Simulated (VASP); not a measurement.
Write the native input for VASP 6.6.1 that does the following.

- Task: single point
- Functional: PBE
- Potentials or basis: VASP PAW PBE potentials, release 64 (Au)
- Cutoff: 500 eV
- k mesh: 14 × 14 × 14
- Occupations: fermi-dirac, width 0.1 eV
- Spin: no spin polarisation
- Dipole correction: no
- Further INCAR settings: ALGO = Normal; EDIFF = 1e-06; NBANDS = 12

The structure of Au lies in POSCAR:

```
Au
1.0
   -1.6513495561      1.6513495561      1.6513495561
    1.6513495561     -1.6513495561      1.6513495561
    1.6513495561      1.6513495561     -1.6513495561
Au
1
Direct
    0.0000000000      0.0000000000      0.0000000000
```

This isn't the form of Au at room conditions, which is fcc.

These files were run (other wordings do the same):

INCAR

```
PREC = Accurate
ENCUT = 500
EDIFF = 1E-6
ISMEAR = -1
SIGMA = 0.1
LREAL = F
LASPH = T
NELM = 120
ALGO = Normal
ISIF = 2
LWAVE = F
LCHARG = F
GGA = PE
NBANDS = 12
GGA_COMPAT = F
```

KPOINTS

```
regular mesh
0
Gamma
  14 14 14
```

Potentials or basis: VASP PAW PBE potentials, release 64 (Au).

Command:

```bash
$ cat potpaw_PBE.64/Au/POTCAR > POTCAR
$ mpirun -np 1 vasp_std > vasp.out
```

Results of the run:

| Property | Result |
| --- | --- |
| Pressure | -0.3 GPa |
| Band gap on the k mesh | zero (an odd number of electrons rules out a gap without spin polarisation) |

Caveat: spin-orbit coupling is left out, which moves the levels of the heavy elements.

It took 10 s on 1 thread of Intel Xeon 8481C, with other jobs on the host, peak memory 0.15 GiB.
